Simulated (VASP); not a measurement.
# BeAl (P-6m2) in VASP: single point with PBE

Aim: the single point of BeAl with PBE.

Program: VASP 6.6.1. These are calculated values, not measurements. Logs are shortened: lines on timing, memory, paths and dates and some standing lists are left out, and cuts for length are marked.

**1. The cell of the first run**

It takes space group P-6m2 (No. 187, hexagonal). The conventional cell has a = 2.790 Å, b = 2.790 Å, c = 2.745 Å, α = 90.00°, β = 90.00°, γ = 120.00°. Be (site symmetry -6m2) has 6 Al at 2.12 Å and 8 Be at 2.75 to 2.79 Å within 2.8 Å. Within 2.8 Å of Al (site symmetry -6m2) lie 6 Be at 2.12 Å and 8 Al at 2.75 to 2.79 Å.

The cell was generated, and may not be a known phase.

**2. Single point, PBE**

Contents of INCAR:

```
SYSTEM = BeAl
PREC = Accurate
ENCUT = 600
EDIFF = 1E-6
ISMEAR = 0
SIGMA = 0.1
LREAL = .FALSE.
LASPH = .TRUE.
NELM = 120
ALGO = Normal
ISIF = 2
LWAVE = .FALSE.
LCHARG = .TRUE.
GGA = PE
LELF = .TRUE.
LVHAR = .TRUE.
NBANDS = 10
GGA_COMPAT = .FALSE.
```

Contents of KPOINTS:

```
regular mesh
0
G
  6 6 6
  0 0 0
```

Contents of POSCAR:

```
BeAl
1.0
    2.7903450000      0.0000000000      0.0000000000
   -1.3951725000      2.4165096500      0.0000000000
    0.0000000000      0.0000000000      2.7450782800
Be Al
1 1
Direct
    0.0000000000      0.0000000000      0.0000000000
    0.3333333300      0.6666666700      0.5000000000
```

Potentials or basis: VASP PAW PBE potentials, release 64 (Be, Al).

On the command line:

```sh
cat potpaw_PBE.64/Be/POTCAR potpaw_PBE.64/Al/POTCAR > POTCAR
mpirun -np 1 vasp_std > vasp.out
```

OUTCAR:

```text
SYSTEM = BeAl
   PREC = Accurate
   ENCUT = 600
   EDIFF = 1E-6
   ISMEAR = 0
   LREAL = .FALSE.
   LASPH = .TRUE.
   NELM = 120
   ISIF = 2
   GGA = PE

 ion  position               nearest neighbor table
   1  0.000  0.000  0.000-   2 2.12   2 2.12   2 2.12   2 2.12   2 2.12   2 2.12
   2  0.333  0.667  0.500-   1 2.12   1 2.12   1 2.12   1 2.12   1 2.12   1 2.12

  LATTYP: Found a hexagonal cell.
 ALAT       =     2.7903450000
 C/A-ratio  =     0.9837773752

  Lattice vectors:

 A1 = (   2.7903450000,   0.0000000000,   0.0000000000)
 A2 = (  -1.3951725000,   2.4165096500,   0.0000000000)
 A3 = (   0.0000000000,   0.0000000000,   2.7450782800)

Analysis of symmetry for initial positions (statically):
=====================================================================
 Subroutine PRICEL returns:
 Original cell was already a primitive cell.

 Routine SETGRP: Setting up the symmetry group for a
 hexagonal supercell.

 Subroutine GETGRP returns: Found 12 space group operations
 (whereof 12 operations were pure point group operations)
 out of a pool of 24 trial point group operations.

The static configuration has the point symmetry D_3h.

Analysis of symmetry for dynamics (positions and initial velocities):
=====================================================================
 Subroutine PRICEL returns:
 Original cell was already a primitive cell.

 Routine SETGRP: Setting up the symmetry group for a
 hexagonal supercell.

 Subroutine GETGRP returns: Found 12 space group operations
 (whereof 12 operations were pure point group operations)
 out of a pool of 24 trial point group operations.

The dynamic configuration has the point symmetry D_3h.

 Subroutine INISYM returns: Found 12 space group operations
 (whereof 12 operations are pure point group operations),
 and found     1 'primitive' translations

----------------------------------------------------------------------------------------

                                     Primitive cell

  volume of cell :      18.5098

  direct lattice vectors                    reciprocal lattice vectors
     2.790345000  0.000000000  0.000000000     0.358378623  0.206909995  0.000000000
    -1.395172500  2.416509650  0.000000000     0.000000000  0.413819990  0.000000000
     0.000000000  0.000000000  2.745078280     0.000000000  0.000000000  0.364288336

  length of vectors
     2.790345000  2.790344995  2.745078280     0.413819990  0.413819990  0.364288336

  position of ions in fractional coordinates (direct lattice)
     0.000000000  0.000000000  0.000000000
     0.333333330  0.666666670  0.500000000

  ion indices of the primitive-cell ions
   primitive index   ion index
                 1           1
                 2           2

----------------------------------------------------------------------------------------

 KPOINTS: regular mesh

Automatic generation of k-mesh.
 Grid dimensions read from file:
 generate k-points for:    6    6    6

 Generating k-lattice:

  Cartesian coordinates                     Fractional coordinates (reciprocal lattice)
     0.059729771  0.034484999  0.000000000     0.166666667  0.000000000  0.000000000
     0.000000000  0.068969998  0.000000000     0.000000000  0.166666667  0.000000000
     0.000000000  0.000000000  0.060714723     0.000000000  0.000000000  0.166666667

  Length of vectors
     0.068969998  0.068969998  0.060714723

  Shift w.r.t. Gamma in fractional coordinates (k-lattice)
     0.000000000  0.000000000  0.000000000

 Subroutine IBZKPT returns following result:
 ===========================================

 Found     28 irreducible k-points:

 Following reciprocal coordinates:
            Coordinates               Weight
  0.000000  0.000000  0.000000      1.000000
  0.166667 -0.000000  0.000000      6.000000
  0.333333 -0.000000  0.000000      6.000000
  0.500000 -0.000000  0.000000      3.000000
  0.166667  0.166667  0.000000      6.000000
  0.333333  0.166667  0.000000     12.000000
[... 16 lines left out ...]
  0.166667 -0.000000  0.500000      6.000000
  0.333333 -0.000000  0.500000      6.000000
 [... further k-points ...]
   k-points           NKPTS =     28   k-points in BZ     NKDIM =     28   number of bands    NBANDS=     10
   number of dos      NEDOS =    301   number of ions     NIONS =      2
   total plane-waves  NPLWV =  13824
   dimension x,y,z NGX =    24 NGY =   24 NGZ =   24
   dimension x,y,z NGXF=    48 NGYF=   48 NGZF=   48
   ions per type =               1   1
   NGX,Y,Z   is equivalent  to a cutoff of  14.30, 14.30, 14.53 a.u.
   NGXF,Y,Z  is equivalent  to a cutoff of  28.60, 28.60, 29.07 a.u.
 SYSTEM =  BeAl
   PREC   = accura    normal or accurate (medium, high low for compatibility)
   ISTART =      0    job   : 0-new  1-cont  2-samecut
   ICHARG =      2    charge: 1-file 2-atom 10-const
   ISPIN  =      1    spin polarized calculation?
   LNONCOLLINEAR =      F non collinear calculations
   LSORBIT =      F    spin-orbit coupling
   LASPH  =      T    aspherical Exc in radial PAW
   ENCUT  =  600.0 eV  44.10 Ry    6.64 a.u.   5.57  5.57  5.48*2*pi/ulx,y,z
   NELM   =    120;   NELMIN=  2; NELMDL= -5     # of ELM steps
   EDIFF  = 0.1E-05   stopping-criterion for ELM
   LREAL  =      F    real-space projection
[... 7 lines left out ...]
   TEBEG  =    0.0;   TEEND  =   0.0 temperature during run
   PSTRESS=    0.0 pullay stress
   NELECT =       5.0000    total number of electrons
   NUPDOWN=      -1.0000    fix difference up-down
   EMIN   =  10.00;   EMAX   =-10.00  energy-range for DOS
   EFERMI =   0.00;   METHOD = LEGACY
   ISMEAR =     0;   SIGMA  =   0.10  broadening in eV -4-tet -1-fermi 0-gaus
   EFERMI_NEDOS =   21; number of points for ismear=-14 and -15
   IALGO  =     38    algorithm
   IMIX   =      4    mixing-type and parameters
     AMIX     =   0.40;   BMIX     =  1.00
     AMIX_MAG =   1.60;   BMIX_MAG =  1.00
  volume/ion in A,a.u.               =       9.25        62.46
  Fermi-wavevector in a.u.,A,eV,Ry     =   1.058273  1.999846 15.237737  1.119942
  Thomas-Fermi vector in A             =   2.193576
   LORBIT       =      0    0 simple, 1 ext, 2 COOP (PROOUT), +10 PAW based schemes
   GGA     = PE    functional components
   LHFCALC =     F    Hartree Fock is set to
   AEXX    =    0.0000 exact exchange contribution
   IVDW    =     0    specifies the selected vdW correction
   LEPSILON=     F    determine dielectric tensor
   LRPA    =     F    only Hartree local field effects (RPA)
 non-spin polarized calculation
 Gauss-broadening in eV      SIGMA  =   0.10
  energy-cutoff  :      600.00
  volume of cell :       18.51
 maximum number of plane-waves:       634
 NGX is ok and might be reduce to    24

 number of electron       5.0000000 magnetization

 Free energy of the ion-electron system (eV)
  ---------------------------------------------------
  ext. energy  EPLUGINS =         0.00000000
  ---------------------------------------------------
  free energy    TOTEN  =        -5.05381191 eV

  energy without entropy =       -5.04766032  energy(sigma->0) =       -5.05073612

 E-fermi :  10.4512     XC(G=0): -11.3285

 val. band max:       10.4432681153   @ k =   0.5000  -0.0000   0.3333
 cond. band min:      10.4747559428   @ k =   0.3333   0.1667   0.5000
 fundamental gap:      0.0314878275
 Fermi energy:        10.4511885779

 k-point     1 :       0.0000    0.0000    0.0000
  band No.  band energies     occupation
      1      -2.4566      2.00000
      2      12.6048      0.00000
      3      15.4998      0.00000
      4      15.8820      0.00000
      5      15.8820      0.00000
      6      20.7822      0.00000
      7      20.7822      0.00000
      8      24.7813      0.00000
      9      28.5860      0.00000
     10      33.0568      0.00000

 k-point     2 :       0.1667   -0.0000    0.0000
  band No.  band energies     occupation
      1      -1.8310      2.00000
      2      12.0147      0.00000
      3      13.1423      0.00000
      4      14.4375      0.00000
      5      16.2411      0.00000
      6      20.5361      0.00000
      7      23.4320      0.00000
      8      27.6070      0.00000
      9      28.4515      0.00000
     10      29.9509      0.00000

 k-point     3 :       0.3333   -0.0000    0.0000
  band No.  band energies     occupation
      1       0.0220      2.00000
      2       7.2428      2.00000
      3      12.8462      0.00000
      4      14.6340      0.00000
      5      15.6763      0.00000
      6      21.7929      0.00000
      7      23.6188      0.00000
      8      27.2823      0.00000
      9      28.2507      0.00000
     10      30.0017      0.00000

 k-point     4 :       0.5000   -0.0000    0.0000
  band No.  band energies     occupation
      1       2.6506      2.00000
      2       3.5480      2.00000
      3      12.2776      0.00000
      4      15.4208      0.00000
      5      15.9412      0.00000
      6      21.1321      0.00000
      7      22.9509      0.00000
      8      25.9057      0.00000
      9      29.3915      0.00000
     10      30.2847      0.00000

 k-point     5 :       0.1667    0.1667    0.0000
  band No.  band energies     occupation
      1      -0.5900      2.00000
      2       9.7086      2.00000
      3      10.4412      1.11272
      4      14.1700      0.00000
      5      18.2728      0.00000
      6      21.5302      0.00000
      7      24.7863      0.00000
      8      25.4870      0.00000
      9      28.0033      0.00000
     10      28.7479      0.00000

 k-point     6 :       0.3333    0.1667    0.0000
  band No.  band energies     occupation
      1       1.8412      2.00000
      2       5.5232      2.00000
      3       8.9649      2.00000
      4      15.8164      0.00000
      5      19.2676      0.00000
      6      22.2060      0.00000
      7      23.0699      0.00000
      8      26.0639      0.00000
      9      26.0801      0.00000
     10      28.5871      0.00000
[... 183 lines left out ...]
 k-point    21 :       0.3333    0.3333    0.3333
  band No.  band energies     occupation
      1       6.1085      2.00000
      2       6.2256      2.00000
      3       6.8563      2.00000
      4      12.7631      0.00000
      5      13.0894      0.00000
      6      14.6047      0.00000
      7      28.2882      0.00000
      8      29.0428      0.00000
      9      30.7905      0.00000
     10      33.5918      0.00000

 k-point    22 :       0.0000    0.0000    0.5000
  band No.  band energies     occupation
      1       1.1039      2.00000
      2       2.5216      2.00000
      3      18.5874      0.00000
      4      18.5874      0.00000
      5      22.8481      0.00000
      6      22.8481      0.00000
      7      24.4976      0.00000
      8      24.9936      0.00000
      9      24.9939      0.00000
     10      25.2308      0.00000

 k-point    23 :       0.1667   -0.0000    0.5000
  band No.  band energies     occupation
      1       1.7652      2.00000
      2       3.0192      2.00000
      3      15.9987      0.00000
      4      17.1913      0.00000
      5      17.4811      0.00000
      6      21.0383      0.00000
      7      23.4126      0.00000
      8      23.6177      0.00000
      9      27.7175      0.00000
     10      28.1920      0.00000

 k-point    24 :       0.3333   -0.0000    0.5000
  band No.  band energies     occupation
      1       3.6441      2.00000
      2       4.4634      2.00000
      3      11.7129      0.00000
      4      12.2363      0.00000
      5      15.5297      0.00000
      6      19.4760      0.00000
      7      21.8559      0.00000
      8      22.8487      0.00000
      9      33.0333      0.00000
     10      33.2474      0.00000

 [... further k-points ...]
[... 5 lines left out ...]
  --------------------------------------------------------------------------------------
  -------------------------------------------------------------------------------------
  Total        6.8370228      6.8370228      8.8139759      0.0000000      0.0000000      0.0000000
  in kB      591.8020196    591.8020170    762.9239903      0.0000000      0.0000000      0.0000000
  external PRESSURE =     648.8426756 kB  Pullay stress =       0.0000000 kB

 VOLUME and BASIS-vectors are now :
 -----------------------------------------------------------------------------
  energy-cutoff  :      600.00
  volume of cell :       18.51
      direct lattice vectors                 reciprocal lattice vectors
     2.790345000  0.000000000  0.000000000     0.358378623  0.206909995  0.000000000
    -1.395172500  2.416509650  0.000000000     0.000000000  0.413819990  0.000000000
     0.000000000  0.000000000  2.745078280     0.000000000  0.000000000  0.364288336

 POSITION                                       TOTAL-FORCE (eV/Angst)
 -----------------------------------------------------------------------------------
      0.00000      0.00000      0.00000        -0.000000      0.000000      0.000000
     -0.00000      1.61101      1.37254         0.000000      0.000000      0.000000
 -----------------------------------------------------------------------------------
    total drift:                               -0.000000      0.000000      0.000000

  FREE ENERGIE OF THE ION-ELECTRON SYSTEM (eV)
  ---------------------------------------------------
  free  energy   TOTEN  =        -5.0538119143 eV

  energy  without entropy=       -5.0476603205  energy(sigma->0) =       -5.05073612
```

Run time: 8.4 s. Hardware: 1 thread of Intel Xeon 8481C, shared host; peak memory 0.13 GiB.

What came out:

```
Free energy            : -5.0538 eV
Pressure               : 64.9 GPa
Band gap on the k mesh : zero (an odd number of electrons rules out a gap without spin polarisation)
```

Stress tensor (GPa, compression positive):
```
59.18  0.00  0.00
 0.00 59.18  0.00
 0.00  0.00 76.29
```

Caveat: the k points lie up to 0.43 Å⁻¹ apart, too coarse for converged energies and pressures of a metal.

The gap in the log of VASP goes by the Fermi energy; the results here count the filled bands.